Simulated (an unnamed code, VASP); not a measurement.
**Two plane-wave programs on ZrTaTe4**

The input INCAR:

```
PREC = Accurate ; ENCUT = 500
EDIFF = 1E-6 ; ISMEAR = 0
SIGMA = 0.05 ; LREAL = False
LASPH = True ; NELM = 200
ALGO = Normal ; ISIF = 2
LWAVE = False ; LCHARG = True
ISPIN = 2 ; MAGMOM = 0 0 0 0 0 0
LORBIT = 11 ; LMAXMIX = 4
LDAU = True ; LDAUTYPE = 2
LDAUL = 2 -1 -1 ; LDAUU = 1 0 0
LDAUJ = 0 0 0 ; LDAUPRINT = 1
LELF = True ; LVHAR = True
NBANDS = 36 ; GGA_COMPAT = False
```

File KPOINTS:

```
regular mesh
0
Gamma
  6 6 2
```

The input POSCAR:

```
ZrTaTe4
1.0
    3.8325258200      0.0000000000      0.0000000000
   -1.9162629100      3.3190647200      0.0000000000
    0.0000000000      0.0000000000     14.5082059000
Ta Te Zr
1 4 1
Direct
    0.0000000000      0.0000000000      0.0000000000
    0.3333333333      0.6666666667      0.8780300000
    0.3333333333      0.6666666667      0.3713200000
    0.6666666667      0.3333333333      0.6286800000
    0.6666666667      0.3333333333      0.1219700000
    0.0000000000      0.0000000000      0.5000000000
```

Input for the unnamed code:

```yaml
crystal:
  lattice:
    - [3.83252582, 0.0, 0.0]
    - [-1.91626291, 3.31906472, 0.0]
    - [0.0, 0.0, 14.5082059]
  atoms:
    - { symbol: Ta, position: [0.0, 0.0, 0.0], spin: 1.0 }
    - { symbol: Te, position: [0.3333333333, 0.6666666667, 0.87803] }
    - { symbol: Te, position: [0.3333333333, 0.6666666667, 0.37132] }
    - { symbol: Te, position: [0.6666666667, 0.3333333333, 0.62868] }
    - { symbol: Te, position: [0.6666666667, 0.3333333333, 0.12197] }
    - { symbol: Zr, position: [0.0, 0.0, 0.5] }
basis:
  ecutwfc: 420
  ecutrho_ratio: 4
kpoints:
  mp_grid: { grid: [6, 6, 2] }
hamiltonian:
  xc: lda
  hubbard:
    sites:
      - { site: 0, l: d, u_eff: 1.0, starting_ns: [{ spin: up, occupation_matrix: s0up }, { spin: down, occupation_matrix: s0down }] }
    occupation_matrices:
      s0up:
        matrix:
          - [0.20409, 0.17572, 0.00418, -0.24684, 0.22174]
          - [0.17572, 0.18773, 0.00399, -0.23562, 0.21166]
          - [0.00418, 0.00399, 0.0201, -0.00561, 0.00504]
          - [-0.24684, -0.23562, -0.00561, 0.35099, -0.29733]
          - [0.22174, 0.21166, 0.00504, -0.29733, 0.2871]
      s0down:
        matrix:
          - [0.02, 0.0, 0.0, 0.0, 0.0]
          - [0.0, 0.02, 0.0, 0.0, 0.0]
          - [0.0, 0.0, 0.02, 0.0, 0.0]
          - [0.0, 0.0, 0.0, 0.02, 0.0]
          - [0.0, 0.0, 0.0, 0.0, 0.02]
    ns_hold: { iters: 5 }
scf:
  occupations: { method: gaussian, width: 0.05 }
  lower_state_search: "off"
  max_iter: 150
output:
  forces: true
  stress: true
  eigenvalues: true
  populations: true
  hubbard: { sites: [{ site: 0, l: d }] }
  write_density: true
  write_potential: true
  elf: true
  volumetric_format: npy
magnetization:
  spin_polarized: true
```

Alike in both runs: task single point; functional LDA; k mesh 6 × 6 × 2; occupations gaussian, width 0.05 eV; collinear spin; Hubbard terms Ta d U = 1.0 eV.

|  | VASP | unnamed code |
| --- | --- | --- |
| version | VASP 6.6.1 | unnamed code |
| potentials or method | VASP PAW LDA potentials, release 64 (Ta_pv, Te, Zr_sv) | scalar-relativistic, plane waves, PAW |
| plane-wave cutoff (eV) | 500 | 420 |
| valence electrons in the cell | 47 | 89 |

|  | VASP | unnamed code | unnamed code less VASP |
| --- | --- | --- | --- |
| gap on the k mesh at the Fermi level (eV) | none | none | - |
| pressure (GPa) | -4.2 | -4.4 | -0.28 |
| traceless stress, the component that is largest in VASP (GPa) | -0.48 | -0.58 | -0.101 |
| rms of the force components (eV/Å) | 0.186 | 0.219 | +0.0326 |

LDA's correlation is that of Perdew and Zunger in VASP and of Perdew and Wang (1992) in the unnamed code. The programs project onto different local orbitals, so the same U acts differently, and such runs can settle in different states. Atom by atom the forces differ by 0.036 eV/Å (rms over components). A gap of «none» marks a metal or a gap that the smearing closes. VASP's potentials hold 47 valence electrons a cell and the unnamed code's 89, so a difference there can come from the potentials and not from the codes. The unnamed code's warnings: filled band counts differ across k points, seeded moment not kept, specified occupation not kept, symmetry narrowed by occupation matrices.

Neither program's run includes spin-orbit coupling.

Cost of the runs:

|  | unnamed code | VASP |
| --- | --- | --- |
| wall time | 39 s | not given |
| run on | 4 threads | 1 core |
| processor | Arm Neoverse V2 | virtual AMD Turin |
| launch command | `dft run input.yaml --threads 4 --pin off --max-ram 6144MiB --backend cpu --events-out ev --progress --plain --runs-dir out` | `mpirun -np 1 vasp_std > vasp.out` |

Each time is that of a single run on a shared host, so it is rough. A time includes anything else that the run computed. The unnamed code was a development build. These times show the scale of the cost.
